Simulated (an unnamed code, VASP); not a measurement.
# One calculation of Sn2Ge3, two programs

```
Sn Ge
1.0
     4.31976    0.00000    0.00000
     0.00000    4.31976    0.00000
     0.00000    0.00000    6.72441
Sn Ge
2 3
Direct
  0.00000 0.50000 0.50000
  0.50000 0.00000 0.50000
  0.50000 0.50000 0.81557
  0.50000 0.50000 0.18443
  0.00000 0.00000 0.00000
```

Alike in both runs: functional PBE; k mesh 4 × 4 × 4; occupations gaussian, width 0.1 eV; no spin polarisation.

The unnamed code relaxed the structure, and its values are those at the end. VASP's run is a single point on that final structure, the one shown.

|  | VASP | unnamed code |
| --- | --- | --- |
| version | VASP 6.6.1 | unnamed code |
| potentials or method | VASP PAW PBE potentials, release 64 (Sn_d, Ge_d) | scalar-relativistic, plane waves, PAW |
| plane-wave cutoff (eV) | 520 | 420 |
| valence electrons in the cell | 70 | 70 |

|  | VASP | unnamed code | unnamed code less VASP |
| --- | --- | --- | --- |
| gap on the k mesh at the Fermi level (eV) | none | none | - |
| pressure (GPa) | -0.2 | -0.1 | +0.04 |

A gap of «none» marks a metal or a gap that the smearing closes. With one functional, cell and mesh, what is left measures potentials, basis and numerics.

The k mesh is coarse, so the values compare programs but aren't converged.

Run times:

|  | unnamed code | VASP |
| --- | --- | --- |
| wall time | 71 s | not given |
| run on | 1 thread | 1 core |
| processor | Arm Neoverse V1 | Intel Xeon 8259CL |
| launch command | `dft run input.yaml --threads 1 --pin off --max-ram 2560MiB --backend cpu --events-out ev --progress --plain --runs-dir out` | `mpirun -np 1 vasp_std > vasp.out` |

Each run was timed once on a shared host, so it is rough. The unnamed code's time covers its whole relaxation, of 9 steps. The unnamed code was a development build. These times show the scale of the cost.
